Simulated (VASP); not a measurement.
# Ba in VASP: further runs

The runs below take Ba through single point, with PBEsol, LDA, PBEsol+D3(BJ).

All numbers are computed with VASP 6.6.1; they aren't measurements. Logs are shortened: lines on timing, memory, paths and dates and some standing lists are left out, and cuts for length are marked.

### 1 The cell of the first run

Symmetry: Pm-3m, No. 221, cubic system. The conventional cell has a = 4.016 Å, b = 4.016 Å, c = 4.016 Å, α = 90.00°, β = 90.00°, γ = 90.00°. Ba (site symmetry m-3m) has 6 Ba at 4.02 Å within 5.3 Å.

This isn't the form of Ba at room conditions, which is bcc.

### 2 Single point, PBEsol (strained)

Contents of INCAR:

```
ALGO = Normal ; EDIFF = 1E-6
ENCUT = 500 ; GGA = PS
GGA_COMPAT = False ; ISIF = 2
ISMEAR = 0 ; LASPH = True
LCHARG = True ; LELF = True
LREAL = False ; LVHAR = True
LWAVE = False ; NBANDS = 11
NELM = 120 ; PREC = Accurate
SIGMA = 0.1
```

Contents of KPOINTS:

```
k-points
0
Gamma
  12 12 12
```

Contents of POSCAR:

```
Ba
1.0
    4.0161306051      0.0000000000      0.0000000000
    0.0000000000      4.0161306051      0.0000000000
    0.0000000000      0.0000000000      4.0161306051
Ba
1
Direct
    0.0000000000      0.0000000000      0.0000000000
```

Potentials or basis: VASP PAW PBE potentials, release 64 (Ba_sv).

Started as:

```
$ cat potpaw_PBE.64/Ba_sv/POTCAR > POTCAR
$ mpirun -np 1 vasp_std > vasp.out
```

OUTCAR:

```text
EDIFF = 1E-6
   ENCUT = 500
   GGA = PS
   ISIF = 2
   ISMEAR = 0
   LASPH = True
   LREAL = False
   NELM = 120
   PREC = Accurate

 ion  position               nearest neighbor table
   1  0.000  0.000  0.000-

  LATTYP: Found a simple cubic cell.
 ALAT       =     4.0161306051

  Lattice vectors:

 A1 = (   4.0161306051,   0.0000000000,   0.0000000000)
 A2 = (   0.0000000000,   4.0161306051,   0.0000000000)
 A3 = (   0.0000000000,   0.0000000000,   4.0161306051)

Analysis of symmetry for initial positions (statically):
=====================================================================
 Subroutine PRICEL returns:
 Original cell was already a primitive cell.

 Routine SETGRP: Setting up the symmetry group for a
 simple cubic supercell.

 Subroutine GETGRP returns: Found 48 space group operations
 (whereof 48 operations were pure point group operations)
 out of a pool of 48 trial point group operations.

The static configuration has the point symmetry O_h .

Analysis of symmetry for dynamics (positions and initial velocities):
=====================================================================
 Subroutine PRICEL returns:
 Original cell was already a primitive cell.

 Routine SETGRP: Setting up the symmetry group for a
 simple cubic supercell.

 Subroutine GETGRP returns: Found 48 space group operations
 (whereof 48 operations were pure point group operations)
 out of a pool of 48 trial point group operations.

The dynamic configuration has the point symmetry O_h .

 Subroutine INISYM returns: Found 48 space group operations
 (whereof 48 operations are pure point group operations),
 and found     1 'primitive' translations

----------------------------------------------------------------------------------------

                                     Primitive cell

  volume of cell :      64.7774

  direct lattice vectors                    reciprocal lattice vectors
     4.016130605  0.000000000  0.000000000     0.248995886  0.000000000  0.000000000
     0.000000000  4.016130605  0.000000000     0.000000000  0.248995886  0.000000000
     0.000000000  0.000000000  4.016130605     0.000000000  0.000000000  0.248995886

  length of vectors
     4.016130605  4.016130605  4.016130605     0.248995886  0.248995886  0.248995886

  position of ions in fractional coordinates (direct lattice)
     0.000000000  0.000000000  0.000000000

  ion indices of the primitive-cell ions
   primitive index   ion index
                 1           1

----------------------------------------------------------------------------------------

 KPOINTS: k-points

Automatic generation of k-mesh.
 Grid dimensions read from file:
 generate k-points for:   12   12   12

 Generating k-lattice:

  Cartesian coordinates                     Fractional coordinates (reciprocal lattice)
     0.020749657  0.000000000  0.000000000     0.083333333  0.000000000  0.000000000
     0.000000000  0.020749657  0.000000000     0.000000000  0.083333333  0.000000000
     0.000000000  0.000000000  0.020749657     0.000000000  0.000000000  0.083333333

  Length of vectors
     0.020749657  0.020749657  0.020749657

  Shift w.r.t. Gamma in fractional coordinates (k-lattice)
     0.000000000  0.000000000  0.000000000

 Subroutine IBZKPT returns following result:
 ===========================================

 Found     84 irreducible k-points:

 Following reciprocal coordinates:
            Coordinates               Weight
  0.000000  0.000000  0.000000      1.000000
  0.083333  0.000000  0.000000      6.000000
  0.166667  0.000000  0.000000      6.000000
  0.250000  0.000000  0.000000      6.000000
  0.333333  0.000000  0.000000      6.000000
  0.416667  0.000000  0.000000      6.000000
[... 16 lines left out ...]
  0.333333  0.333333  0.000000     12.000000
  0.416667  0.333333  0.000000     24.000000
 [... further k-points ...]
   k-points           NKPTS =     84   k-points in BZ     NKDIM =     84   number of bands    NBANDS=     11
   number of dos      NEDOS =    301   number of ions     NIONS =      1
   total plane-waves  NPLWV =  27000
   dimension x,y,z NGX =    30 NGY =   30 NGZ =   30
   dimension x,y,z NGXF=    60 NGYF=   60 NGZF=   60
   ions per type =               1
   NGX,Y,Z   is equivalent  to a cutoff of  12.42, 12.42, 12.42 a.u.
   NGXF,Y,Z  is equivalent  to a cutoff of  24.84, 24.84, 24.84 a.u.
 SYSTEM =  unknown system
   PREC   = accura    normal or accurate (medium, high low for compatibility)
   ISTART =      0    job   : 0-new  1-cont  2-samecut
   ICHARG =      2    charge: 1-file 2-atom 10-const
   ISPIN  =      1    spin polarized calculation?
   LNONCOLLINEAR =      F non collinear calculations
   LSORBIT =      F    spin-orbit coupling
   LASPH  =      T    aspherical Exc in radial PAW
   ENCUT  =  500.0 eV  36.75 Ry    6.06 a.u.   7.32  7.32  7.32*2*pi/ulx,y,z
   NELM   =    120;   NELMIN=  2; NELMDL= -5     # of ELM steps
   EDIFF  = 0.1E-05   stopping-criterion for ELM
   LREAL  =      F    real-space projection
   EDIFFG = 0.1E-04   stopping-criterion for IOM
   NSW    =      0    number of steps for IOM
   IBRION =     -1    ionic relax: 0-MD 1-quasi-New 2-CG
   NFREE  =      0    steps in history (QN), initial steepest desc. (CG)
   ISIF   =      2    stress and relaxation
   ISYM   =      2    0-nonsym 1-usesym 2-fastsym
   POTIM  = 0.5000    time-step for ionic-motion
   TEBEG  =    0.0;   TEEND  =   0.0 temperature during run
   PSTRESS=    0.0 pullay stress
   NELECT =      10.0000    total number of electrons
   NUPDOWN=      -1.0000    fix difference up-down
   EMIN   =  10.00;   EMAX   =-10.00  energy-range for DOS
   EFERMI =   0.00;   METHOD = LEGACY
   ISMEAR =     0;   SIGMA  =   0.10  broadening in eV -4-tet -1-fermi 0-gaus
   EFERMI_NEDOS =   21; number of points for ismear=-14 and -15
   IALGO  =     38    algorithm
   IMIX   =      4    mixing-type and parameters
     AMIX     =   0.40;   BMIX     =  1.00
     AMIX_MAG =   1.60;   BMIX_MAG =  1.00
  volume/ion in A,a.u.               =      64.78       437.14
  Fermi-wavevector in a.u.,A,eV,Ry     =   0.878214  1.659584 10.493626  0.771260
  Thomas-Fermi vector in A             =   1.998270
   LORBIT       =      0    0 simple, 1 ext, 2 COOP (PROOUT), +10 PAW based schemes
   GGA     = PS    functional components
   LHFCALC =     F    Hartree Fock is set to
   AEXX    =    0.0000 exact exchange contribution
   IVDW    =     0    specifies the selected vdW correction
   LEPSILON=     F    determine dielectric tensor
   LRPA    =     F    only Hartree local field effects (RPA)
 non-spin polarized calculation
 Gauss-broadening in eV      SIGMA  =   0.10
  energy-cutoff  :      500.00
  volume of cell :       64.78
 maximum number of plane-waves:      1671
 NGX is ok and might be reduce to    30

 number of electron      10.0000000 magnetization

 number of electron       9.9999999 magnetization

 Free energy of the ion-electron system (eV)
  ---------------------------------------------------
  ext. energy  EPLUGINS =         0.00000000
  ---------------------------------------------------
  free energy    TOTEN  =        -1.82625192 eV

  energy without entropy =       -1.82397491  energy(sigma->0) =       -1.82511341

 E-fermi :   1.3855     XC(G=0):  -7.3998

 val. band max:        1.3767046297   @ k =   0.5000   0.5000   0.5000
 cond. band min:       1.4139392985   @ k =   0.0000   0.0000   0.0000
 fundamental gap:      0.0372346688
 Fermi energy:         1.3855020412

 k-point     1 :       0.0000    0.0000    0.0000
  band No.  band energies     occupation
      1     -27.8081      2.00000
      2     -12.6642      2.00000
      3     -12.6642      2.00000
      4     -12.6642      2.00000
      5      -1.2131      2.00000
      6       1.4139      0.68756
      7       1.4139      0.68756
      8       6.0322      0.00000
      9       6.0322      0.00000
     10       6.0322      0.00000
     11       8.6784      0.00000

 k-point     2 :       0.0833    0.0000    0.0000
  band No.  band energies     occupation
      1     -27.8049      2.00000
      2     -12.7095      2.00000
      3     -12.6604      2.00000
      4     -12.6604      2.00000
      5      -1.1136      2.00000
      6       1.4448      0.40186
      7       1.5129      0.07160
      8       5.7735      0.00000
      9       5.7735      0.00000
     10       6.0475      0.00000
     11       8.2225      0.00000

 k-point     3 :       0.1667    0.0000    0.0000
  band No.  band energies     occupation
      1     -27.7960      2.00000
      2     -12.8305      2.00000
      3     -12.6499      2.00000
      4     -12.6499      2.00000
      5      -0.8394      2.00000
      6       1.5322      0.03808
      7       1.7830      0.00000
      8       5.2401      0.00000
      9       5.2401      0.00000
     10       6.0900      0.00000
     11       7.4406      0.00000

 k-point     4 :       0.2500    0.0000    0.0000
  band No.  band energies     occupation
      1     -27.7838      2.00000
      2     -12.9893      2.00000
      3     -12.6355      2.00000
      4     -12.6355      2.00000
      5      -0.4485      2.00000
      6       1.6599      0.00010
      7       2.1135      0.00000
      8       4.7030      0.00000
      9       4.7030      0.00000
     10       6.1496      0.00000
     11       6.8702      0.00000
[... 239 lines left out ...]
 k-point    22 :       0.5000    0.2500    0.0000
  band No.  band energies     occupation
      1     -27.7354      2.00000
      2     -13.2436      2.00000
      3     -12.9144      2.00000
      4     -12.5794      2.00000
      5       1.1600      1.99857
      6       1.3701      1.17237
      7       2.9310      0.00000
      8       4.1272      0.00000
      9       4.1875      0.00000
     10       5.1328      0.00000
     11       7.6646      0.00000

 k-point    23 :       0.3333    0.3333    0.0000
  band No.  band energies     occupation
      1     -27.7356      2.00000
      2     -13.0872      2.00000
      3     -13.0729      2.00000
      4     -12.5797      2.00000
      5       0.7838      2.00000
      6       1.6487      0.00020
      7       3.5629      0.00000
      8       3.7160      0.00000
      9       4.5071      0.00000
     10       4.7019      0.00000
     11       7.4496      0.00000

 k-point    24 :       0.4167    0.3333    0.0000
  band No.  band energies     occupation
      1     -27.7267      2.00000
      2     -13.1841      2.00000
      3     -13.0646      2.00000
      4     -12.5695      2.00000
      5       0.8132      2.00000
      6       1.6460      0.00023
      7       3.6525      0.00000
      8       4.1669      0.00000
      9       4.3297      0.00000
     10       4.7005      0.00000
     11       7.4161      0.00000

 [... further k-points ...]

------------------------ aborting loop because EDIFF is reached ----------------------------------------

  FORCE on cell =-STRESS in cart. coord.  units (eV):
  Direction    XX          YY          ZZ          XY          YZ          ZX
  --------------------------------------------------------------------------------------
  -------------------------------------------------------------------------------------
  Total       -0.3645077     -0.3645077     -0.3645077      0.0000000     -0.0000000      0.0000000
  in kB       -9.0155822     -9.0155822     -9.0155822      0.0000000     -0.0000000      0.0000000
  external PRESSURE =      -9.0155822 kB  Pullay stress =       0.0000000 kB

 VOLUME and BASIS-vectors are now :
 -----------------------------------------------------------------------------
  energy-cutoff  :      500.00
  volume of cell :       64.78
      direct lattice vectors                 reciprocal lattice vectors
     4.016130605  0.000000000  0.000000000     0.248995886  0.000000000  0.000000000
     0.000000000  4.016130605  0.000000000     0.000000000  0.248995886  0.000000000
     0.000000000  0.000000000  4.016130605     0.000000000  0.000000000  0.248995886

 POSITION                                       TOTAL-FORCE (eV/Angst)
 -----------------------------------------------------------------------------------
      0.00000      0.00000      0.00000         0.000000      0.000000      0.000000
 -----------------------------------------------------------------------------------
    total drift:                                0.000000      0.000000     -0.000000

  FREE ENERGIE OF THE ION-ELECTRON SYSTEM (eV)
  ---------------------------------------------------
  free  energy   TOTEN  =        -1.8262519228 eV

  energy  without entropy=       -1.8239749062  energy(sigma->0) =       -1.82511341
```

Run time: 44 s. Hardware: 1 thread of Intel Xeon (Emerald Rapids), shared host; peak memory 0.2 GiB.

Results:

| Property | Result |
| --- | --- |
| Free energy | -1.8263 eV |
| Pressure | -0.9 GPa |
| Band gap on the k mesh | zero (bands 5 and 6 overlap by 0.09 eV) |

Levels at points of the mesh, in eV from the Fermi level:
```tsv
k point	band 1	band 2	band 3	band 4	band 5	band 6	band 7	band 8	band 9	band 10
(0.00, 0.00, 0.00)	-29.19	-14.05	-14.05	-14.05	-2.60	0.03	0.03	4.65	4.65	4.65
(0.50, 0.00, 0.00)	-29.14	-14.67	-13.99	-13.99	-0.79	0.57	0.70	2.53	2.53	4.89
(0.50, 0.50, 0.00)	-29.10	-14.58	-14.58	-13.94	-0.91	0.58	2.99	2.99	3.13	3.13
(0.50, 0.50, 0.50)	-29.05	-14.50	-14.50	-14.50	-0.01	-0.01	-0.01	3.92	6.20	6.22
```

Caveat: the cell differs from its parent crystal (strained); the PAW data sets were made with another functional, which shifts forces and pressure a little; spin-orbit coupling is left out, which moves the levels of the heavy elements.

### 3 Single point, LDA (strained)

Contents of INCAR:

```
PREC     = Accurate       # precision mode
ENCUT    = 500            # plane-wave cutoff, eV
EDIFF    = 1E-6           # SCF threshold, eV
ISMEAR   = 0              # smearing method
SIGMA    = 0.1            # smearing width, eV
LREAL    = False          # projectors in reciprocal space
LASPH    = True           # aspherical terms in the spheres
NELM     = 120            # most SCF steps
ALGO     = Normal         # electronic algorithm
ISIF     = 2              # what is computed and relaxed
LWAVE    = False          # write WAVECAR
LCHARG   = True           # write CHGCAR
LELF     = True           # ELF
LVHAR    = True         
NBANDS   = 11             # bands
GGA_COMPAT= False
```

Contents of KPOINTS:

```
Automatic mesh
0
Gamma
  12 12 12
```

Contents of POSCAR:

```
Ba
1.0
    4.1083928532      0.0000000000      0.0000000000
    0.0000000000      4.1083928532      0.0000000000
    0.0000000000      0.0000000000      4.1083928532
Ba
1
Direct
    0.0000000000      0.0000000000      0.0000000000
```

Potentials or basis: VASP PAW LDA potentials, release 64 (Ba_sv).

Started as:

```
$ cat potpaw_LDA.64/Ba_sv/POTCAR > POTCAR
$ mpirun -np 1 vasp_std > vasp.out
```

It took 26 s on 1 thread of Intel Xeon (Emerald Rapids), shared host; peak memory 0.19 GiB.

Results (log left out):

```
Free energy            : -1.8552 eV
Pressure               : -1.6 GPa
Band gap on the k mesh : zero (bands 5 and 6 overlap by 0.17 eV)
```

Levels at points of the mesh, in eV from the Fermi level:
```
           k point  band 3  band 4  band 5  band 6  band 7  band 8
(0.00, 0.00, 0.00)  -14.13  -14.13   -2.55    0.03    0.03    4.32
(0.50, 0.00, 0.00)  -14.09  -14.09   -0.86    0.52    0.66    2.38
(0.50, 0.50, 0.00)  -14.58  -14.04   -0.77    0.46    2.80    2.80
(0.50, 0.50, 0.50)  -14.52  -14.52    0.05    0.05    0.05    3.96
```

Caveat: the cell differs from its parent crystal (strained); spin-orbit coupling is left out, which moves the levels of the heavy elements.

[end of part 1 of 2]

The gap in the log of VASP goes by the Fermi energy; the results here count the filled bands.